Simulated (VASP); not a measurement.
# PbBrF in VASP: further runs

The runs below take PbBrF through single point, molecular dynamics, with PBE.

All numbers are computed with VASP 6.6.1; they aren't measurements. Logs are shortened: lines on timing, memory, paths and dates and some standing lists are left out, and cuts for length are marked.

## 1. The cell of the first run

The cell holds a disordered packing, 6 atoms: a = 5.259 Å, b = 5.246 Å, c = 5.234 Å, α = 80.53°, β = 87.97°, γ = 97.22°.

## 2. Single point, PBE

The input, INCAR:

```
SYSTEM = PbBrF
PREC     = Accurate       ! precision mode
ENCUT    = 520            ! plane-wave cutoff, eV
EDIFF    = 1E-6           ! SCF threshold, eV
ISMEAR   = 0              ! smearing method
SIGMA    = 0.1            ! smearing width, eV
LREAL    = .FALSE.        ! projectors in reciprocal space
LASPH    = .TRUE.         ! aspherical terms in the spheres
NELM     = 100            ! most SCF steps
ALGO     = Normal         ! electronic algorithm
ISIF     = 2              ! what is computed and relaxed
LWAVE    = .FALSE.        ! write WAVECAR
LCHARG   = .FALSE.        ! write CHGCAR
GGA      = PE             ! functional
NBANDS   = 37             ! bands
```

The input, KPOINTS:

```
regular mesh
0
G
  3 3 3
  0 0 0
```

The input, POSCAR:

```
PbBrF
1.0
    5.2053800000     -0.7202700000      0.2125430000
    0.0237770000      5.1979020000      0.7115050000
   -0.0049260000      0.1527110000      5.2314220000
Pb Br F
2 2 2
Direct
    0.2251846297      0.3072052916      0.2210694305
    0.5747663752      0.4699109488      0.6903099082
    0.8118582795      0.0142948379      0.6152536265
    0.2779395359      0.8823865104      0.8652873890
    0.4697426313      0.8111823348      0.2885466332
    0.8719479857      0.8039401813      0.2113056642
```

Potentials or basis: VASP PAW PBE potentials, release 64 (Pb_d, Br, F).

Run with:

```console
cat potpaw_PBE.64/Pb_d/POTCAR potpaw_PBE.64/Br/POTCAR potpaw_PBE.64/F/POTCAR > POTCAR
mpirun -np 1 vasp_std > vasp.out
```

OUTCAR:

```text
SYSTEM = PbBrF
   PREC = Accurate
   ENCUT = 520
   EDIFF = 1E-6
   ISMEAR = 0
   LREAL = .FALSE.
   LASPH = .TRUE.
   NELM = 100
   ISIF = 2
   GGA = PE

 ion  position               nearest neighbor table
   1  0.225  0.307  0.221-   5 2.87   5 3.02   3 3.02   4 3.16   2 3.21   4 3.25   2 3.28
   2  0.575  0.470  0.690-   5 2.65   3 2.91   3 2.93   4 3.06   1 3.21   4 3.25   1 3.28
   3  0.812  0.014  0.615-   2 2.91   2 2.93   1 3.02
   4  0.278  0.882  0.865-   2 3.06   1 3.16   2 3.25   1 3.25
   5  0.470  0.811  0.289-   2 2.65   1 2.87   1 3.02
   6  0.872  0.804  0.211-

  LATTYP: Found a triclinic cell.
 ALAT       =     5.2336527452
 B/A-ratio  =     1.4426010306
 C/A-ratio  =     1.0024406757
 COS(alpha) =     0.0264306899
 COS(beta)  =     0.1644637952
 COS(gamma) =     0.7178989340

  Lattice vectors:

 A1 = (  -0.0049260000,   0.1527110000,   5.2314220000)
 A2 = (   5.2004540000,  -0.5675590000,   5.4439650000)
 A3 = (   0.0237770000,   5.1979020000,   0.7115050000)

Analysis of symmetry for initial positions (statically):
=====================================================================
 Subroutine PRICEL returns:
 Original cell was already a primitive cell.

 Routine SETGRP: Setting up the symmetry group for a
 triclinic supercell.

 Subroutine GETGRP returns: Found  1 space group operations
 (whereof  1 operations were pure point group operations)
 out of a pool of  2 trial point group operations.

The static configuration has the point symmetry C_1 .

Analysis of symmetry for dynamics (positions and initial velocities):
=====================================================================
 Subroutine PRICEL returns:
 Original cell was already a primitive cell.

 Routine SETGRP: Setting up the symmetry group for a
 triclinic supercell.

 Subroutine GETGRP returns: Found  1 space group operations
 (whereof  1 operations were pure point group operations)
 out of a pool of  2 trial point group operations.

The dynamic configuration has the point symmetry C_1 .

 Subroutine INISYM returns: Found  1 space group operations
 (whereof  1 operations are pure point group operations),
 and found     1 'primitive' translations

----------------------------------------------------------------------------------------

                                     Primitive cell

  volume of cell :     141.0796

  direct lattice vectors                    reciprocal lattice vectors
     5.205380000 -0.720270000  0.212543000     0.191975036 -0.000906526  0.000207230
     0.023777000  5.197902000  0.711505000     0.026938647  0.193029917 -0.005609391
    -0.004926000  0.152711000  5.231422000    -0.011463409 -0.026216404  0.191907108

  length of vectors
     5.259272226  5.246426394  5.233652745     0.191977288  0.194981293  0.194028471

  position of ions in fractional coordinates (direct lattice)
     0.225184630  0.307205292  0.221069431
     0.574766375  0.469910949  0.690309908
     0.811858280  0.014294838  0.615253626
     0.277939536  0.882386510  0.865287389
     0.469742631  0.811182335  0.288546633
     0.871947986  0.803940181  0.211305664

  ion indices of the primitive-cell ions
   primitive index   ion index
                 1           1
                 2           2
                 3           3
                 4           4
                 5           5
                 6           6

----------------------------------------------------------------------------------------

 KPOINTS: regular mesh

Automatic generation of k-mesh.
 Grid dimensions read from file:
 generate k-points for:    3    3    3

 Generating k-lattice:

  Cartesian coordinates                     Fractional coordinates (reciprocal lattice)
     0.063991679 -0.000302175  0.000069077     0.333333333 -0.000000000  0.000000000
     0.008979549  0.064343306 -0.001869797     0.000000000  0.333333333 -0.000000000
    -0.003821136 -0.008738801  0.063969036    -0.000000000  0.000000000  0.333333333

  Length of vectors
     0.063992429  0.064993764  0.064676157

  Shift w.r.t. Gamma in fractional coordinates (k-lattice)
     0.000000000  0.000000000  0.000000000

 Subroutine IBZKPT returns following result:
 ===========================================

 Found     14 irreducible k-points:

 Following reciprocal coordinates:
            Coordinates               Weight
  0.000000  0.000000  0.000000      1.000000
  0.333333 -0.000000 -0.000000      2.000000
  0.000000  0.333333  0.000000      2.000000
  0.333333  0.333333 -0.000000      2.000000
 -0.333333  0.333333  0.000000      2.000000
 -0.000000  0.000000  0.333333      2.000000
  0.333333  0.000000  0.333333      2.000000
 -0.333333  0.000000  0.333333      2.000000
  0.000000  0.333333  0.333333      2.000000
  0.333333  0.333333  0.333333      2.000000
 -0.333333  0.333333  0.333333      2.000000
 -0.000000 -0.333333  0.333333      2.000000
  0.333333 -0.333333  0.333333      2.000000
 -0.333333 -0.333333  0.333333      2.000000
   k-points           NKPTS =     14   k-points in BZ     NKDIM =     14   number of bands    NBANDS=     37
   number of dos      NEDOS =    301   number of ions     NIONS =      6
   total plane-waves  NPLWV =  64000
   dimension x,y,z NGX =    40 NGY =   40 NGZ =   40
   dimension x,y,z NGXF=    80 NGYF=   80 NGZF=   80
   ions per type =               2   2   2
   NGX,Y,Z   is equivalent  to a cutoff of  12.64, 12.67, 12.71 a.u.
   NGXF,Y,Z  is equivalent  to a cutoff of  25.29, 25.35, 25.41 a.u.
 SYSTEM =  PbBrF
   PREC   = accura    normal or accurate (medium, high low for compatibility)
   ISTART =      0    job   : 0-new  1-cont  2-samecut
   ICHARG =      2    charge: 1-file 2-atom 10-const
   ISPIN  =      1    spin polarized calculation?
   LNONCOLLINEAR =      F non collinear calculations
   LSORBIT =      F    spin-orbit coupling
   LASPH  =      T    aspherical Exc in radial PAW
   ENCUT  =  520.0 eV  38.22 Ry    6.18 a.u.   9.78  9.75  9.73*2*pi/ulx,y,z
   NELM   =    100;   NELMIN=  2; NELMDL= -5     # of ELM steps
   EDIFF  = 0.1E-05   stopping-criterion for ELM
   LREAL  =      F    real-space projection
   EDIFFG = 0.1E-04   stopping-criterion for IOM
   NSW    =      0    number of steps for IOM
   IBRION =     -1    ionic relax: 0-MD 1-quasi-New 2-CG
   NFREE  =      0    steps in history (QN), initial steepest desc. (CG)
   ISIF   =      2    stress and relaxation
   ISYM   =      2    0-nonsym 1-usesym 2-fastsym
   POTIM  = 0.5000    time-step for ionic-motion
   TEBEG  =    0.0;   TEEND  =   0.0 temperature during run
   PSTRESS=    0.0 pullay stress
   NELECT =      56.0000    total number of electrons
   NUPDOWN=      -1.0000    fix difference up-down
   EMIN   =  10.00;   EMAX   =-10.00  energy-range for DOS
   EFERMI =   0.00;   METHOD = LEGACY
   ISMEAR =     0;   SIGMA  =   0.10  broadening in eV -4-tet -1-fermi 0-gaus
   EFERMI_NEDOS =   21; number of points for ismear=-14 and -15
   IALGO  =     38    algorithm
   IMIX   =      4    mixing-type and parameters
     AMIX     =   0.40;   BMIX     =  1.00
     AMIX_MAG =   1.60;   BMIX_MAG =  1.00
  volume/ion in A,a.u.               =      23.51       158.68
  Fermi-wavevector in a.u.,A,eV,Ry     =   1.203140  2.273604 19.695050  1.447545
  Thomas-Fermi vector in A             =   2.338902
   LORBIT       =      0    0 simple, 1 ext, 2 COOP (PROOUT), +10 PAW based schemes
   GGA     = PE    functional components
   LHFCALC =     F    Hartree Fock is set to
   AEXX    =    0.0000 exact exchange contribution
   IVDW    =     0    specifies the selected vdW correction
   LEPSILON=     F    determine dielectric tensor
   LRPA    =     F    only Hartree local field effects (RPA)
 non-spin polarized calculation
 Gauss-broadening in eV      SIGMA  =   0.10
  energy-cutoff  :      520.00
  volume of cell :      141.08
 maximum number of plane-waves:      3812
   NGX = 19   NGY = 19   NGZ = 19

 number of electron      56.0000009 magnetization

 Free energy of the ion-electron system (eV)
  ---------------------------------------------------
  ext. energy  EPLUGINS =         0.00000000
  ---------------------------------------------------
  free energy    TOTEN  =       -16.98494212 eV

  energy without entropy =      -16.96830648  energy(sigma->0) =      -16.97662430

 E-fermi :   3.6766     XC(G=0):  -9.2662

 val. band max:        3.6583295929   @ k =   0.3333   0.0000   0.3333
 cond. band min:       3.7603860864   @ k =   0.0000   0.3333   0.0000
 fundamental gap:      0.1020564934
 Fermi energy:         3.6765543683

 k-point     1 :       0.0000    0.0000    0.0000
  band No.  band energies     occupation
      1     -17.7764      2.00000
      2     -16.5461      2.00000
      3     -13.9484      2.00000
      4     -13.8741      2.00000
      5     -13.8182      2.00000
      6     -13.8013      2.00000
[... 29 lines left out ...]
     36      10.3126      0.00000
     37      11.6513      0.00000

 k-point     2 :       0.3333   -0.0000   -0.0000
  band No.  band energies     occupation
      1     -17.7485      2.00000
      2     -16.5850      2.00000
      3     -13.9461      2.00000
      4     -13.8715      2.00000
      5     -13.8281      2.00000
      6     -13.8006      2.00000
[... 29 lines left out ...]
     36      11.2751      0.00000
     37      12.7938      0.00000

 k-point     3 :       0.0000    0.3333    0.0000
  band No.  band energies     occupation
      1     -17.7703      2.00000
      2     -16.5490      2.00000
      3     -13.9479      2.00000
      4     -13.8733      2.00000
      5     -13.8156      2.00000
      6     -13.8087      2.00000
[... 29 lines left out ...]
     36      10.5821      0.00000
     37      11.9901      0.00000
[... 361 lines left out ...]
 k-point    13 :       0.3333   -0.3333    0.3333
  band No.  band energies     occupation
      1     -17.7408      2.00000
      2     -16.5760      2.00000
      3     -13.9333      2.00000
      4     -13.8749      2.00000
      5     -13.8197      2.00000
      6     -13.8060      2.00000
[... 29 lines left out ...]
     36      11.8173      0.00000
     37      12.4945      0.00000

 k-point    14 :      -0.3333   -0.3333    0.3333
  band No.  band energies     occupation
      1     -17.7392      2.00000
      2     -16.5784      2.00000
      3     -13.9303      2.00000
      4     -13.8767      2.00000
      5     -13.8167      2.00000
      6     -13.8049      2.00000
[... 29 lines left out ...]
     36      11.7028      0.00000
     37      12.2511      0.00000

------------------------ aborting loop because EDIFF is reached ----------------------------------------

  FORCE on cell =-STRESS in cart. coord.  units (eV):
  Direction    XX          YY          ZZ          XY          YZ          ZX
  --------------------------------------------------------------------------------------
  -------------------------------------------------------------------------------------
  Total       10.6486571     -5.8675680      6.7653654     -2.0294024      1.6231768     -0.6366172
  in kB      120.9319777    -66.6353141     76.8311926    -23.0470045     18.4336836     -7.2297734
  external PRESSURE =      43.7092854 kB  Pullay stress =       0.0000000 kB

 VOLUME and BASIS-vectors are now :
 -----------------------------------------------------------------------------
  energy-cutoff  :      520.00
  volume of cell :      141.08
      direct lattice vectors                 reciprocal lattice vectors
     5.205380000 -0.720270000  0.212543000     0.191975036 -0.000906526  0.000207230
     0.023777000  5.197902000  0.711505000     0.026938647  0.193029917 -0.005609391
    -0.004926000  0.152711000  5.231422000    -0.011463409 -0.026216404  0.191907108

 POSITION                                       TOTAL-FORCE (eV/Angst)
 -----------------------------------------------------------------------------------
      1.17839      1.46839      1.42295        -0.741050     -0.632501      0.403095
      2.99965      2.13398      4.06781         0.479779      0.933709     -0.824946
      4.22334     -0.41650      3.40138         0.621275      1.605636     -0.043513
      1.46350      4.51851      5.21358        -0.258862     -0.066239     -0.563813
      2.46305      3.92217      2.18651        -1.805294     -0.669171      1.322029
      4.55689      3.58303      1.86276         1.704152     -1.171435     -0.292852
 -----------------------------------------------------------------------------------
    total drift:                               -0.000094     -0.000382     -0.000117

  FREE ENERGIE OF THE ION-ELECTRON SYSTEM (eV)
  ---------------------------------------------------
  free  energy   TOTEN  =       -16.9849421174 eV

  energy  without entropy=      -16.9683064826  energy(sigma->0) =      -16.97662430
```

Run time: 2 min. Hardware: 1 thread of AMD EPYC 7R43 (Zen 3), shared host; peak memory 0.23 GiB.

Results:

```
Free energy            : -16.9849 eV
Pressure               : 4.4 GPa
Largest force          : 2.336 eV/Å
Band gap on the k mesh : zero (bands 28 and 29 overlap by 0.11 eV)
```

Forces in eV/Å, atoms in the order of the input:
```
Pb  -0.741 -0.633  0.403
Pb   0.480  0.934 -0.825
Br   0.621  1.606 -0.044
Br  -0.259 -0.066 -0.564
F   -1.805 -0.669  1.322
F    1.704 -1.171 -0.293
```

Stress tensor (GPa, compression positive):
```
12.09 -2.30 -0.72
-2.30 -6.66  1.84
-0.72  1.84  7.68
```

Levels at points of the mesh, in eV from the Fermi level:
```tsv
k point	band 25	band 26	band 27	band 28	band 29	band 30	band 31	band 32
(0.00, 0.00, 0.00)	-1.79	-0.77	-0.41	-0.14	0.38	0.86	2.33	3.43
```

Caveat: the k points lie up to 0.41 Å⁻¹ apart; spin-orbit coupling is left out, which moves the levels of the heavy elements.

## 3. Single point, PBE

The input, INCAR:

```
SYSTEM = PbBrF
PREC = Accurate
ENCUT = 520
EDIFF = 1E-7
ISMEAR = 0
SIGMA = 0.1
LREAL = .False.
LASPH = .True.
NELM = 100
ALGO = Normal
ISIF = 2
LWAVE = .False.
LCHARG = .True.
GGA = PE
LELF = .True.
LVHAR = .True.
NBANDS = 37
```

The input, KPOINTS:

```
regular mesh
0
Gamma
  3 3 3
  0 0 0
```

The input, POSCAR:

```
PbBrF
1.0
    5.2053800000     -0.7202700000      0.2125430000
    0.0237770000      5.1979020000      0.7115050000
   -0.0049260000      0.1527110000      5.2314220000
Pb Br F
2 2 2
Direct
    0.2240360234      0.3053880314      0.2228678168
    0.5743624577      0.4738465815      0.6897077063
    0.8083529957      0.0201217454      0.6116425910
    0.2811039622      0.8802153147      0.8641538999
    0.4534481912      0.7921543071      0.3025169850
    0.9066088135      0.7844862323      0.2042457608
```

Potentials or basis: VASP PAW PBE potentials, release 64 (Pb_d, Br, F).

Run with:

```console
cat potpaw_PBE.64/Pb_d/POTCAR potpaw_PBE.64/Br/POTCAR potpaw_PBE.64/F/POTCAR > POTCAR
mpirun -np 1 vasp_std > vasp.out
```

Run time: 2.4 min. Hardware: 1 thread of AMD EPYC 7R43 (Zen 3), shared host; peak memory 0.23 GiB.

Results (log left out):

- Free energy: -17.6292 eV
- Pressure: 3.9 GPa
- Largest force: 1.818 eV/Å
- Band gap on the k mesh: zero (bands 28 and 29 overlap by 0.10 eV)

Forces in eV/Å, atoms in the order of the input:
```
Pb  -0.802 -0.416  0.438
Pb   0.493  1.120 -0.819
Br   0.718  1.418 -0.247
Br  -0.096  0.113 -0.735
F   -0.693 -1.181  1.196
F    0.380 -1.054  0.167
```

Stress tensor (GPa, compression positive):
```
10.62 -1.90 -0.79
-1.90 -6.40  1.69
-0.79  1.69  7.51
```

Levels at points of the mesh, in eV from the Fermi level:
```tsv
k point	band 26	band 27	band 28	band 29	band 30	band 31
(0.00, 0.00, 0.00)	-0.94	-0.59	-0.19	0.44	0.96	2.46
```

Caveat: the k points lie up to 0.41 Å⁻¹ apart; spin-orbit coupling is left out, which moves the levels of the heavy elements.

## 4. Single point, PBE

The input, INCAR:

```
SYSTEM = PbBrF
PREC = Accurate ; ENCUT = 520
EDIFF = 1E-7 ; ISMEAR = 0
SIGMA = 0.1 ; LREAL = .FALSE.
LASPH = .TRUE. ; NELM = 100
ALGO = Normal ; ISIF = 2
LWAVE = .FALSE. ; LCHARG = .TRUE.
GGA = PE ; LELF = .TRUE.
LVHAR = .TRUE. ; NBANDS = 37
```

The input, KPOINTS:

```
Automatic mesh
0
G
  3 3 3
  0 0 0
```

The input, POSCAR:

```
PbBrF
1.0
    5.2053800000     -0.7202700000      0.2125430000
    0.0237770000      5.1979020000      0.7115050000
   -0.0049260000      0.1527110000      5.2314220000
Pb Br F
2 2 2
Direct
    0.2224261148      0.3034057510      0.2248331672
    0.5743971850      0.4781716420      0.6884096494
    0.8067816775      0.0282487699      0.6075678966
    0.2836194142      0.8785796636      0.8617163470
    0.4329490176      0.7646898216      0.3264691867
    0.9403156152      0.7590991531      0.2004054835
```

Run with:

```console
cat potpaw_PBE.64/Pb_d/POTCAR potpaw_PBE.64/Br/POTCAR potpaw_PBE.64/F/POTCAR > POTCAR
mpirun -np 1 vasp_std > vasp.out
```

It took 2.1 min on 1 thread of AMD EPYC 7R43 (Zen 3), shared host; peak memory 0.23 GiB.

The run converged. Its results:

```yaml
Free_energy: -18.1951 eV
Pressure: 4.4 GPa
Largest_force: 1.721 eV/Å
Band_gap_on_the_k_mesh: zero (bands 28 and 29 overlap by 0.01 eV)
```

Forces in eV/Å, atoms in the order of the input:
```
Pb  -0.840 -0.076  0.448
Pb   0.510  1.214 -0.640
Br   0.777  1.216 -0.503
Br   0.179  0.278 -0.686
F   -0.076 -1.466  0.898
F   -0.549 -1.165  0.482
```

Stress tensor (GPa, compression positive):
```
10.52 -1.48 -1.04
-1.48 -5.01  1.31
-1.04  1.31  7.84
```

Levels at points of the mesh, in eV from the Fermi level:
```tsv
k point	band 25	band 26	band 27	band 28	band 29	band 30	band 31	band 32
(0.00, 0.00, 0.00)	-1.89	-1.23	-0.77	-0.26	0.54	1.06	2.62	3.94
```

Caveat: the k points lie up to 0.41 Å⁻¹ apart; spin-orbit coupling is left out, which moves the levels of the heavy elements.

(Part 1 of 2 ends here.)

The gap in the log of VASP goes by the Fermi energy; the results here count the filled bands.